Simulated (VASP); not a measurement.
Runs of VASP 6.6.1 on FrF. The structure is that of space group Pm-3m (No. 221), or close to it. The cells are those of the table. 

```csv
cell,k mesh,smearing,gap on the mesh (eV),pressure (GPa)
"a = 3.943 Å, 2 atoms",6 × 6 × 6,gaussian 0.05 eV,4.23,(b)
"a = 3.699 Å, 2 atoms",6 × 6 × 6,tetrahedron,(a),-0.2
"a = 3.702 Å, 2 atoms",6 × 6 × 6,gaussian 0.05 eV,5.16,-0.2
"a = 3.699 Å, 2 atoms","6 × 6 × 6, shifted",gaussian 0.05 eV,5.92,-0.2
"a = 3.675 Å, 2 atoms",6 × 6 × 6,gaussian 0.05 eV,5.29,0.4
```

Alike in all rows: task single point; level PBEsol; potentials or basis VASP PAW PBE potentials, release 64 (Fr_sv, F); no spin polarisation; cutoff (eV) 600.

Task: Estimate the missing entries.

Result: (a) 5.17; (b) -3.5.

Caveats: the PAW data sets were made with another functional, which shifts forces and pressure a little; spin-orbit coupling is left out, which moves the levels of the heavy elements; the cell stands under tension (at least some runs); a shifted mesh leaves out Γ, where band edges can lie (at least some runs).

A k mesh can miss the band edges, and the runs leave out spin-orbit coupling on Fr.

Timing: 5 timed runs behind this (PBEsol single point; inputs of 2 atoms) took 12 to 19 s of wall time each (median 16 s), on one MPI rank of Intel Xeon Platinum 8488C (Sapphire Rapids). Launch command: `mpirun -np 1 vasp_std > vasp.out`. The hosts were shared with other jobs.
